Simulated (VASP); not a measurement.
Write the native input for VASP 6.6.1 that does the following.

* Task: relaxation of cell and atoms
* Functional: PBEsol
* Potentials or basis: VASP PAW PBE potentials, release 64 (Rh_pv)
* Cutoff: 600 eV
* k mesh: 13 × 13 × 7
* Occupations: methfessel-paxton, width 0.15 eV
* Spin: no spin polarisation
* Dipole correction: no
* Further INCAR settings: ALGO = Normal; EDIFF = 1e-06; IBRION = 2; EDIFFG = -0.02; NSW = 80; ISIF = 3

The structure of Rh lies in POSCAR:

```
Rh
1.0
    2.7309790000      0.0000000000      0.0000000000
   -1.3654900000      2.3650970000      0.0000000000
    0.0000000000      0.0000000000      4.4284890000
Rh
2
Direct
    0.6666666667      0.3333333333      0.7500000000
    0.3333333333      0.6666666667      0.2500000000
```

This isn't the form of Rh at room conditions, which is fcc.

One way to write it, as run:

INCAR

```
SYSTEM = Rh
ALGO = Normal ; EDIFF = 1E-6
EDIFFG = -0.02 ; ENCUT = 600
GGA = PS ; IBRION = 2
ISIF = 3 ; ISMEAR = 1
LASPH = .TRUE. ; LCHARG = .FALSE.
LREAL = .FALSE. ; LWAVE = .FALSE.
NELM = 100 ; NSW = 80
PREC = Accurate ; SIGMA = 0.15
```

KPOINTS

```
k-points
0
G
  13 13 7
  0 0 0
```

Potentials or basis: VASP PAW PBE potentials, release 64 (Rh_pv).

Command:

```sh
$ cat potpaw_PBE.64/Rh_pv/POTCAR > POTCAR
$ mpirun -np 1 vasp_std > vasp.out
```

It gave:

The relaxed volume is 13.54 Å³/atom and the relaxed cell is a = 2.685 Å, b = 2.685 Å, c = 4.339 Å, α = 90.00°, β = 90.00°, γ = 120.00°. The space group after relaxing (to 0.1 Å) is P6_3/mmc (No. 194). The energy gained by relaxing is 35.1 meV/atom and the ionic steps are 9. The pressure after relaxing is 0.0 GPa and the band gap on the k mesh is zero (bands 15 and 16 overlap by 2.43 eV).

Caveat: the PAW data sets were made with another functional, which shifts forces and pressure a little.

Wall time 5.2 min on 1 thread of Intel(R) Xeon(R) Platinum 8488C (Sapphire Rapids), on a shared host, peak memory 0.2 GiB.
